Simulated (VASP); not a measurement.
# Ga2S in VASP: a series of runs

Runs on Ga2S. Level: PBE. Tasks: single point, relaxation of cell and atoms.

Program: VASP 6.6.1. These are calculated values, not measurements. Logs are shortened: lines on timing, memory, paths and dates and some standing lists are left out, and cuts for length are marked.

## (1) The cell of the first run

Symmetry: C2/m, No. 12, monoclinic system. The conventional cell has a = 6.570 Å, b = 3.841 Å, c = 4.742 Å, α = 90.00°, β = 90.25°, γ = 90.00°. Ga (site symmetry m) has 3 S at 2.61 to 2.68 Å and 3 Ga at 2.80 to 2.91 Å within 3.4 Å. S (site symmetry 2/m) has 6 Ga at 2.61 to 2.68 Å within 3.4 Å.

The cell was generated, and may not be a known phase.

## (2) Single point, PBE

Contents of INCAR:

```
ALGO     = Normal         # electronic algorithm
EDIFF    = 1E-6           # SCF threshold, eV
ENCUT    = 520            # plane-wave cutoff, eV
GGA      = PE             # functional
ISIF     = 2              # what is computed and relaxed
ISMEAR   = 0              # smearing method
LASPH    = True           # aspherical terms in the spheres
LCHARG   = False          # write CHGCAR
LREAL    = False          # projectors in reciprocal space
LWAVE    = False          # write WAVECAR
NBANDS   = 23             # bands
NELM     = 60             # most SCF steps
PREC     = Accurate       # precision mode
SIGMA    = 0.15           # smearing width, eV
```

Contents of KPOINTS:

```
k-points
0
Gamma
  4 4 3
```

Contents of POSCAR:

```
Ga2S
1.0
    3.2850303256     -1.9203522906      0.0105706656
    3.2850303256      1.9203522906      0.0105706656
    0.0053937385      0.0000000000      4.7423848607
Ga S
2 1
Direct
    0.3257419703      0.3257419703      0.3115503735
    0.6742580297      0.6742580297      0.6884496265
    0.0000000000      0.0000000000      0.0000000000
```

Potentials or basis: VASP PAW PBE potentials, release 64 (Ga_d, S).

Started as:

```
cat potpaw_PBE.64/Ga_d/POTCAR potpaw_PBE.64/S/POTCAR > POTCAR
mpirun -np 1 vasp_std > vasp.out
```

OUTCAR:

```text
EDIFF = 1E-6
   ENCUT = 520
   GGA = PE
   ISIF = 2
   ISMEAR = 0
   LASPH = True
   LREAL = False
   NELM = 60
   PREC = Accurate

 ion  position               nearest neighbor table
   1  0.326  0.326  0.312-   3 2.61   3 2.68   3 2.68   2 2.80   2 2.80   2 2.91
   2  0.674  0.674  0.688-   3 2.61   3 2.68   3 2.68   1 2.80   1 2.80   1 2.91
   3  0.000  0.000  0.000-   1 2.61   2 2.61   2 2.68   2 2.68   1 2.68   1 2.68

  LATTYP: Found a base centered monoclinic cell.
 ALAT       =     6.5700946657
 B/A-ratio  =     0.5845737050
 C/A-ratio  =     0.7218142461
 COS(beta)  =    -0.0043551508

  Lattice vectors:

 A1 = (  -3.2850303256,   1.9203522906,  -0.0105706656)
 A2 = (  -3.2850303256,  -1.9203522906,  -0.0105706656)
 A3 = (   0.0053937385,   0.0000000000,   4.7423848607)

Analysis of symmetry for initial positions (statically):
=====================================================================
 Subroutine PRICEL returns:
 Original cell was already a primitive cell.

 Routine SETGRP: Setting up the symmetry group for a
 base centered monoclinic supercell.

 Subroutine GETGRP returns: Found  4 space group operations
 (whereof  4 operations were pure point group operations)
 out of a pool of  4 trial point group operations.

The static configuration has the point symmetry C_2h.

Analysis of symmetry for dynamics (positions and initial velocities):
=====================================================================
 Subroutine PRICEL returns:
 Original cell was already a primitive cell.

 Routine SETGRP: Setting up the symmetry group for a
 base centered monoclinic supercell.

 Subroutine GETGRP returns: Found  4 space group operations
 (whereof  4 operations were pure point group operations)
 out of a pool of  4 trial point group operations.

The dynamic configuration has the point symmetry C_2h.

 Subroutine INISYM returns: Found  4 space group operations
 (whereof  4 operations are pure point group operations),
 and found     1 'primitive' translations

----------------------------------------------------------------------------------------

                                     Primitive cell

  volume of cell :      59.8336

  direct lattice vectors                    reciprocal lattice vectors
     3.285030326 -1.920352291  0.010570666     0.152206153 -0.260368893 -0.000173111
     3.285030326  1.920352291  0.010570666     0.152206153  0.260368893 -0.000173111
     0.005393739  0.000000000  4.742384861    -0.000678528  0.000000000  0.210865143

  length of vectors
     3.805166080  3.805166080  4.742387928     0.301593607  0.301593607  0.210866234

  position of ions in fractional coordinates (direct lattice)
     0.325741970  0.325741970  0.311550373
     0.674258030  0.674258030  0.688449627
     0.000000000  0.000000000  0.000000000

  ion indices of the primitive-cell ions
   primitive index   ion index
                 1           1
                 2           2
                 3           3

----------------------------------------------------------------------------------------

 KPOINTS: k-points

Automatic generation of k-mesh.
 Grid dimensions read from file:
 generate k-points for:    4    4    3

 Generating k-lattice:

  Cartesian coordinates                     Fractional coordinates (reciprocal lattice)
     0.038051538 -0.065092223 -0.000043278     0.250000000 -0.000000000  0.000000000
     0.038051538  0.065092223 -0.000043278    -0.000000000  0.250000000  0.000000000
    -0.000226176  0.000000000  0.070288381     0.000000000  0.000000000  0.333333333

  Length of vectors
     0.075398402  0.075398402  0.070288745

  Shift w.r.t. Gamma in fractional coordinates (k-lattice)
     0.000000000  0.000000000  0.000000000

 Subroutine IBZKPT returns following result:
 ===========================================

 Found     17 irreducible k-points:

 Following reciprocal coordinates:
            Coordinates               Weight
  0.000000  0.000000  0.000000      1.000000
  0.250000 -0.000000 -0.000000      4.000000
  0.500000 -0.000000 -0.000000      2.000000
  0.250000  0.250000 -0.000000      2.000000
  0.500000  0.250000 -0.000000      4.000000
 -0.250000  0.250000  0.000000      2.000000
[... 9 lines left out ...]
 -0.250000  0.500000  0.333333      4.000000
 -0.250000 -0.250000  0.333333      2.000000
   k-points           NKPTS =     17   k-points in BZ     NKDIM =     17   number of bands    NBANDS=     23
   number of dos      NEDOS =    301   number of ions     NIONS =      3
   total plane-waves  NPLWV =  28224
   dimension x,y,z NGX =    28 NGY =   28 NGZ =   36
   dimension x,y,z NGXF=    56 NGYF=   56 NGZF=   72
   ions per type =               2   1
   NGX,Y,Z   is equivalent  to a cutoff of  12.23, 12.23, 12.62 a.u.
   NGXF,Y,Z  is equivalent  to a cutoff of  24.47, 24.47, 25.24 a.u.
 SYSTEM =  unknown system
   PREC   = accura    normal or accurate (medium, high low for compatibility)
   ISTART =      0    job   : 0-new  1-cont  2-samecut
   ICHARG =      2    charge: 1-file 2-atom 10-const
   ISPIN  =      1    spin polarized calculation?
   LNONCOLLINEAR =      F non collinear calculations
   LSORBIT =      F    spin-orbit coupling
   LASPH  =      T    aspherical Exc in radial PAW
   ENCUT  =  520.0 eV  38.22 Ry    6.18 a.u.   7.08  7.08  8.82*2*pi/ulx,y,z
   NELM   =     60;   NELMIN=  2; NELMDL= -5     # of ELM steps
   EDIFF  = 0.1E-05   stopping-criterion for ELM
   LREAL  =      F    real-space projection
   EDIFFG = 0.1E-04   stopping-criterion for IOM
   NSW    =      0    number of steps for IOM
   IBRION =     -1    ionic relax: 0-MD 1-quasi-New 2-CG
   NFREE  =      0    steps in history (QN), initial steepest desc. (CG)
   ISIF   =      2    stress and relaxation
   ISYM   =      2    0-nonsym 1-usesym 2-fastsym
   POTIM  = 0.5000    time-step for ionic-motion
   TEBEG  =    0.0;   TEEND  =   0.0 temperature during run
   PSTRESS=    0.0 pullay stress
   NELECT =      32.0000    total number of electrons
   NUPDOWN=      -1.0000    fix difference up-down
   EMIN   =  10.00;   EMAX   =-10.00  energy-range for DOS
   EFERMI =   0.00;   METHOD = LEGACY
   ISMEAR =     0;   SIGMA  =   0.15  broadening in eV -4-tet -1-fermi 0-gaus
   EFERMI_NEDOS =   21; number of points for ismear=-14 and -15
   IALGO  =     38    algorithm
   IMIX   =      4    mixing-type and parameters
     AMIX     =   0.40;   BMIX     =  1.00
     AMIX_MAG =   1.60;   BMIX_MAG =  1.00
  volume/ion in A,a.u.               =      19.94       134.59
  Fermi-wavevector in a.u.,A,eV,Ry     =   1.328851  2.511164 24.025784  1.765845
  Thomas-Fermi vector in A             =   2.458058
   LORBIT       =      0    0 simple, 1 ext, 2 COOP (PROOUT), +10 PAW based schemes
   GGA     = PE    functional components
   LHFCALC =     F    Hartree Fock is set to
   AEXX    =    0.0000 exact exchange contribution
   IVDW    =     0    specifies the selected vdW correction
   LEPSILON=     F    determine dielectric tensor
   LRPA    =     F    only Hartree local field effects (RPA)
 non-spin polarized calculation
 Gauss-broadening in eV      SIGMA  =   0.15
  energy-cutoff  :      520.00
  volume of cell :       59.83
 maximum number of plane-waves:      1620
   NGX = 15   NGY = 15   NGZ = 17

 number of electron      32.0000017 magnetization

 Free energy of the ion-electron system (eV)
  ---------------------------------------------------
  ext. energy  EPLUGINS =         0.00000000
  ---------------------------------------------------
  free energy    TOTEN  =       -10.77699549 eV

  energy without entropy =      -10.77086941  energy(sigma->0) =      -10.77393245

 E-fermi :   5.8038     XC(G=0): -10.3284

 val. band max:        5.6760269703   @ k =  -0.2500  -0.0000   0.3333
 cond. band min:       5.8832799928   @ k =   0.2500   0.2500   0.3333
 fundamental gap:      0.2072530224
 Fermi energy:         5.8037895220

 k-point     1 :       0.0000    0.0000    0.0000
  band No.  band energies     occupation
      1      -9.7667      2.00000
      2      -9.7535      2.00000
      3      -9.6989      2.00000
      4      -9.6812      2.00000
      5      -9.6765      2.00000
      6      -9.5807      2.00000
[... 15 lines left out ...]
     22      12.7706      0.00000
     23      14.3229      0.00000

 k-point     2 :       0.2500   -0.0000   -0.0000
  band No.  band energies     occupation
      1      -9.8031      2.00000
      2      -9.7574      2.00000
      3      -9.7014      2.00000
      4      -9.6694      2.00000
      5      -9.6534      2.00000
      6      -9.6169      2.00000
[... 15 lines left out ...]
     22      11.4554      0.00000
     23      12.2695      0.00000

 k-point     3 :       0.5000   -0.0000   -0.0000
  band No.  band energies     occupation
      1      -9.8728      2.00000
      2      -9.7600      2.00000
      3      -9.7130      2.00000
      4      -9.6455      2.00000
      5      -9.6162      2.00000
      6      -9.6092      2.00000
[... 15 lines left out ...]
     22      11.2956      0.00000
     23      13.8450      0.00000

 k-point     4 :       0.2500    0.2500   -0.0000
  band No.  band energies     occupation
      1      -9.7824      2.00000
      2      -9.7690      2.00000
      3      -9.7071      2.00000
      4      -9.6681      2.00000
      5      -9.6531      2.00000
      6      -9.6510      2.00000
[... 15 lines left out ...]
     22      11.5333      0.00000
     23      12.0870      0.00000

 k-point     5 :       0.5000    0.2500   -0.0000
  band No.  band energies     occupation
      1      -9.9080      2.00000
      2      -9.7050      2.00000
      3      -9.6872      2.00000
      4      -9.6744      2.00000
      5      -9.6445      2.00000
      6      -9.6241      2.00000
[... 252 lines left out ...]
 k-point    15 :       0.5000    0.5000    0.3333
  band No.  band energies     occupation
      1      -9.8734      2.00000
      2      -9.7541      2.00000
      3      -9.7098      2.00000
      4      -9.6814      2.00000
      5      -9.6161      2.00000
      6      -9.6113      2.00000
[... 15 lines left out ...]
     22      13.1799      0.00000
     23      13.5647      0.00000

 k-point    16 :      -0.2500    0.5000    0.3333
  band No.  band energies     occupation
      1      -9.8664      2.00000
      2      -9.7281      2.00000
      3      -9.6791      2.00000
      4      -9.6605      2.00000
      5      -9.6567      2.00000
      6      -9.6138      2.00000
[... 15 lines left out ...]
     22      12.9663      0.00000
     23      14.3564      0.00000

 k-point    17 :      -0.2500   -0.2500    0.3333
  band No.  band energies     occupation
      1      -9.8202      2.00000
      2      -9.7709      2.00000
      3      -9.7043      2.00000
      4      -9.6628      2.00000
      5      -9.6541      2.00000
      6      -9.6304      2.00000
[... 15 lines left out ...]
     22      11.8572      0.00000
     23      12.4898      0.00000

------------------------ aborting loop because EDIFF is reached ----------------------------------------

  FORCE on cell =-STRESS in cart. coord.  units (eV):
  Direction    XX          YY          ZZ          XY          YZ          ZX
  --------------------------------------------------------------------------------------
  -------------------------------------------------------------------------------------
  Total        0.1791271     -0.0029849      0.1162187      0.0000000      0.0000000      0.0900094
  in kB        4.7965219     -0.0799266      3.1120114      0.0000000      0.0000000      2.4101991
  external PRESSURE =       2.6095356 kB  Pullay stress =       0.0000000 kB

 VOLUME and BASIS-vectors are now :
 -----------------------------------------------------------------------------
  energy-cutoff  :      520.00
  volume of cell :       59.83
      direct lattice vectors                 reciprocal lattice vectors
     3.285030326 -1.920352291  0.010570666     0.152206153 -0.260368893 -0.000173111
     3.285030326  1.920352291  0.010570666     0.152206153  0.260368893 -0.000173111
     0.005393739  0.000000000  4.742384861    -0.000678528  0.000000000  0.210865143

 POSITION                                       TOTAL-FORCE (eV/Angst)
 -----------------------------------------------------------------------------------
      2.14182      0.00000      1.48438         0.053597      0.000000      0.014594
      4.43363      0.00000      3.27915        -0.053597      0.000000     -0.014594
      0.00000      0.00000      0.00000         0.000000      0.000000      0.000000
 -----------------------------------------------------------------------------------
    total drift:                                0.000000      0.000000     -0.000000

  FREE ENERGIE OF THE ION-ELECTRON SYSTEM (eV)
  ---------------------------------------------------
  free  energy   TOTEN  =       -10.7769954906 eV

  energy  without entropy=      -10.7708694129  energy(sigma->0) =      -10.77393245
```

It took 22 s on 1 thread of Intel Xeon Platinum 8259CL at 2.50GHz (Skylake/Cascade Lake), shared host; peak memory 0.17 GiB.

What came out:

```
Free energy            : -10.7770 eV
Pressure               : 0.3 GPa
Largest force          : 0.056 eV/Å
Band gap on the k mesh : zero (bands 16 and 17 overlap by 1.71 eV)
```

Forces on the atoms (eV/Å):
```
Ga   0.054  0.000  0.015
Ga  -0.054  0.000 -0.015
S    0.000  0.000  0.000
```

Levels at points of the mesh, in eV from the Fermi level:
| k point | band 12 | band 13 | band 14 | band 15 | band 16 | band 17 | band 18 | band 19 | band 20 | band 21 |
| --- | --- | --- | --- | --- | --- | --- | --- | --- | --- | --- |
| (0.00, 0.00, 0.00) | -7.32 | -6.32 | -3.09 | -2.99 | 0.68 | 1.73 | 2.09 | 2.11 | 6.24 | 6.77 |
| (0.50, 0.00, 0.00) | -8.50 | -4.46 | -4.41 | -4.17 | -2.65 | -0.97 | 2.80 | 3.22 | 4.41 | 4.53 |
| (0.50, 0.50, 0.00) | -8.61 | -4.32 | -4.25 | -4.24 | -2.80 | -1.04 | 2.94 | 3.02 | 4.41 | 4.54 |

Caveat: the k points lie up to 0.47 Å⁻¹ apart, too coarse for converged energies and pressures of a metal.

(Continued in part 2 of 3.)

The gap in the log of VASP goes by the Fermi energy; the results here count the filled bands.